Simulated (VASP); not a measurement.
Write the native input for VASP 6.6.1 that does the following.

```
Task                   : single point
Functional             : PBE
Dispersion             : D3(BJ)
Potentials or basis    : VASP PAW PBE potentials, release 64 (Zn, Se)
Cutoff                 : 400 eV
k mesh                 : 9 × 9 × 1
Occupations            : gaussian, width 0.05 eV
Spin                   : no spin polarisation
Dipole correction      : yes
Further INCAR settings : ALGO = Normal; EDIFF = 1e-06; NBANDS = 16; NELMDL = -8
```

The structure of ZnSe lies in POSCAR:

```
ZnSe
1.0
    4.0653987105      0.0000000000      0.0000000000
   -2.0326993553      3.5207385598      0.0000000000
    0.0000000000      0.0000000000     18.0124956059
Zn Se
1 1
Direct
    0.3333333333      0.6666666667      0.2640526836
    0.6666666667      0.3333333333      0.2498265703
```

One way to write it, as run:

INCAR

```
SYSTEM = ZnSe
PREC = Accurate ; ENCUT = 400
EDIFF = 1E-6 ; ISMEAR = 0
SIGMA = 0.05 ; LREAL = .False.
LASPH = .True. ; NELM = 120
ALGO = Normal ; ISIF = 2
LWAVE = .False. ; LCHARG = .False.
LDIPOL = .True. ; IDIPOL = 3
DIPOL = 0.5 0.5 0.257 ; GGA = PE
IVDW = 12 ; NBANDS = 16
GGA_COMPAT = .False. ; NELMDL = -8
```

KPOINTS

```
regular mesh
0
Gamma
  9 9 1
  0 0 0
```

Potentials or basis: VASP PAW PBE potentials, release 64 (Zn, Se).

Launch:

```console
$ cat potpaw_PBE.64/Zn/POTCAR potpaw_PBE.64/Se/POTCAR > POTCAR
$ mpirun -np 1 vasp_std > vasp.out
```

Results of the run:

The largest force is 0.009 eV/Å, the band gap on the k mesh is 1.88 eV and the dispersion energy per atom is -0.136 eV.

Run time: 77 s on 1 thread of Intel Xeon 8481C, on a shared host, peak memory 0.31 GiB.
